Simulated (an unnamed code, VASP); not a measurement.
PbSe: VASP beside the unnamed code

```
Pb Se
1.0
     0.00000    3.02091    3.02091
     3.02091    0.00000    3.02091
     3.02091    3.02091    0.00000
Pb Se
1 1
Cartesian
  0.0000 0.0000 0.0000
  3.0209 3.0209 3.0209
```

Alike in both runs: functional LDA; k mesh 8 × 8 × 8; occupations fermi-dirac, width 0.02 eV; no spin polarisation.

The unnamed code relaxed the structure, and its values are those at the end. VASP's run is a single point on that final structure, the one shown.

```csv
,VASP,unnamed code
version,VASP 6.6.1,unnamed code
potentials or method,"VASP PAW LDA potentials, release 64 (Pb_d, Se), cutoff 520 eV",PAW plane waves
valence electrons in the cell,20,30
```

|  | VASP | unnamed code | unnamed code less VASP |
| --- | --- | --- | --- |
| pressure (GPa) | 0.1 | 0.0 | -0.11 |

LDA's correlation is that of Perdew and Zunger in VASP and of Perdew and Wang (1992) in the unnamed code. VASP's potentials hold 20 valence electrons a cell and the unnamed code's 30, so a difference there can come from the potentials and not from the codes.

Neither program's run includes spin-orbit coupling.

Run times:

- unnamed code: 3 s of wall time on 2 threads of an AMD EPYC 9R14 (Zen 4), started by `dft run input.yaml --threads 2 --pin off --max-ram 5632MiB --backend cpu --events-out ev --progress --plain --runs-dir out`.

Each run was timed once on a shared host, so it is rough. The unnamed code's time covers its whole relaxation, of 4 steps. The unnamed code was a development build.
